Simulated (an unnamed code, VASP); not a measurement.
Two plane-wave programs on Si16Ni16H

```
CELL_PARAMETERS angstrom
-5.13841 3.39706 5.59850
5.13841 -3.39706 5.59850
5.13841 3.39706 -5.59850
ATOMIC_POSITIONS crystal
Si 0.16671 0.20714 0.78691
Si 0.16665 0.71128 0.28977
Si 0.67071 0.20685 0.29034
Si 0.67234 0.71157 0.79523
Si 0.33700 0.29162 0.20616
Si 0.33365 0.80090 0.71820
Si 0.83141 0.30015 0.71969
Si 0.83168 0.79861 0.21836
Si 0.33186 0.12145 0.53989
Si 0.33240 0.62319 0.03956
Si 0.83232 0.12114 0.04043
Si 0.83480 0.62329 0.54197
Si 0.15968 0.38094 0.47183
Si 0.16833 0.88559 0.96837
Si 0.66882 0.38694 0.96873
Si 0.67001 0.88815 0.46898
Ni 0.46986 0.10324 0.88366
Ni 0.47085 0.60196 0.38189
Ni 0.96722 0.09960 0.38313
Ni 0.96851 0.60255 0.88454
Ni 0.03211 0.40650 0.12688
Ni 0.03244 0.90556 0.62534
Ni 0.53056 0.40672 0.62553
Ni 0.53147 0.90521 0.12401
Ni 0.02933 0.41532 0.63708
Ni 0.03254 0.91569 0.13449
Ni 0.53308 0.41532 0.13332
Ni 0.53210 0.91423 0.63270
Ni 0.46875 0.09438 0.37516
Ni 0.46796 0.59342 0.87342
Ni 0.96998 0.09443 0.87636
Ni 0.97028 0.59324 0.37593
H 0.32229 0.46578 0.39396
```

Alike in both runs: functional PBE; k mesh 3 × 2 × 3; occupations methfessel-paxton of order 1, width 0.1 eV; no spin polarisation.

The unnamed code relaxed the structure, and its values are those at the end. VASP's run is a single point on that final structure, the one shown.

|  | VASP | unnamed code |
| --- | --- | --- |
| version | VASP 6.6.1 | unnamed code |
| potentials or method | VASP PAW PBE potentials, release 64 (Si, Ni, H), cutoff 520 eV | plane-wave PAW DFT |
| valence electrons in the cell | 225 | 353 |

|  | VASP | unnamed code | unnamed code less VASP |
| --- | --- | --- | --- |
| rms of the force components (eV/Å) | 0.008 | 0.005 | -0.0024 |

The functional is the same, so the differences come from potentials, cutoffs and numerics. VASP's potentials hold 225 valence electrons a cell and the unnamed code's 353, so a difference there can come from the potentials and not from the codes.

The k mesh is coarse, so the values compare programs but aren't converged.

Run times:

|  | unnamed code | VASP |
| --- | --- | --- |
| wall time | 111 s | not given |
| run on | 8 threads | 1 core |
| processor | Intel Xeon Platinum 8259CL (Skylake/Cascade Lake) | Intel Xeon 8259CL |
| launch command | `dft run input.yaml --threads 8 --pin off --max-ram 18841MiB --backend cpu --events-out ev --progress --plain --runs-dir out` | `mpirun -np 1 vasp_std > vasp.out` |

Each run was timed once on a shared host, so it is rough. The unnamed code's time covers its whole relaxation, of 13 steps. The unnamed code was a development build.
